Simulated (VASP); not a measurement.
La3H, 4 atoms in the cell. The structure is cubic, space group Fm-3m (No. 225). The conventional cell has a = 7.693 Å, b = 7.693 Å, c = 7.693 Å, α = 90.00°, β = 90.00°, γ = 90.00°. La (site symmetry -43m) has 10 La at 3.33 to 3.85 Å and 4 H at 3.33 Å within 4.4 Å. Within 4.4 Å of La (site symmetry m-3m) lie 8 La at 3.33 Å and 6 H at 3.85 Å. H (site symmetry m-3m) has 14 La at 3.33 to 3.85 Å within 4.4 Å. 

* Program: VASP 6.6.1
* Task: single point
* Functional: PBE
* Potentials or basis: VASP PAW PBE potentials, release 64 (La, H)
* Cutoff: 500 eV
* k mesh: 10 × 10 × 10
* Occupations: gaussian, width 0.1 eV
* Spin: no spin polarisation
* Dipole correction: no
* Further INCAR settings: ALGO = Normal; EDIFF = 1e-06; NBANDS = 25

Potentials or basis: VASP PAW PBE potentials, release 64 (La, H).

The run is started by

```console
$ cat potpaw_PBE.64/La/POTCAR potpaw_PBE.64/H/POTCAR > POTCAR
$ mpirun -np 1 vasp_std > vasp.out
```

Hardware: 1 thread of Intel(R) Xeon(R) Processor (Emerald Rapids), on a shared host.

Q: How long does it take, and how much memory?

A: Wall time 2.4 min on 1 thread of Intel(R) Xeon(R) Processor (Emerald Rapids), on a shared host, peak memory 0.32 GiB. Counts: scf iterations 13, k points 47.
